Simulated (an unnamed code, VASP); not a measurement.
One calculation of Ti2BN, two programs

```
Ti B N
1.0
     3.00945    0.00000    0.00000
    -1.50473    2.60626    0.00000
     0.00000    0.00000    5.82634
Ti B N
2 1 1
Direct
  0.99928 0.00183 0.26107
  0.98996 0.00354 0.74022
  0.00466 0.00546 0.50610
  0.98875 0.00373 0.99654
```

Change from the starting cell: atoms moved at random, drawn with an rms of 0.05 Å.

Alike in both runs: task single point; functional PBE; k mesh 10 × 10 × 5; occupations fermi-dirac, width 0.05 eV; no spin polarisation.

|  | VASP | unnamed code |
| --- | --- | --- |
| version | VASP 6.6.1 | unnamed code |
| potentials or method | VASP PAW PBE potentials, release 64 (Ti_sv, B, N), cutoff 520 eV | all-electron LAPW, scalar-relativistic |

The unnamed code gave:

* gap on the k mesh at the Fermi level (eV): none
* rms of the force components (eV/Å): 3.829

Question: What did VASP give for the same quantities?

Answer: gap on the k mesh at the Fermi level (eV): none; rms of the force components (eV/Å): 3.402.

Atom by atom the forces differ by 0.508 eV/Å (rms over components). A gap of «none» marks a metal or a gap that the smearing closes. The unnamed code ran all-electron here, and VASP with PAW potentials.

Noted on the unnamed code's run: the cell as given lies far from equilibrium.

Cost of the runs:

- unnamed code: 7.5 min of wall time on 2 threads of an Arm Neoverse V2, started by `dft run input.yaml --threads 2 --pin off --max-ram 6144MiB --backend cpu --events-out ev --progress --plain --runs-dir out`.

Each run was timed once on a host shared with other jobs, which can slow it. A run may also have computed things that aren't shown. The unnamed code was a development build. These times show the scale of the cost.
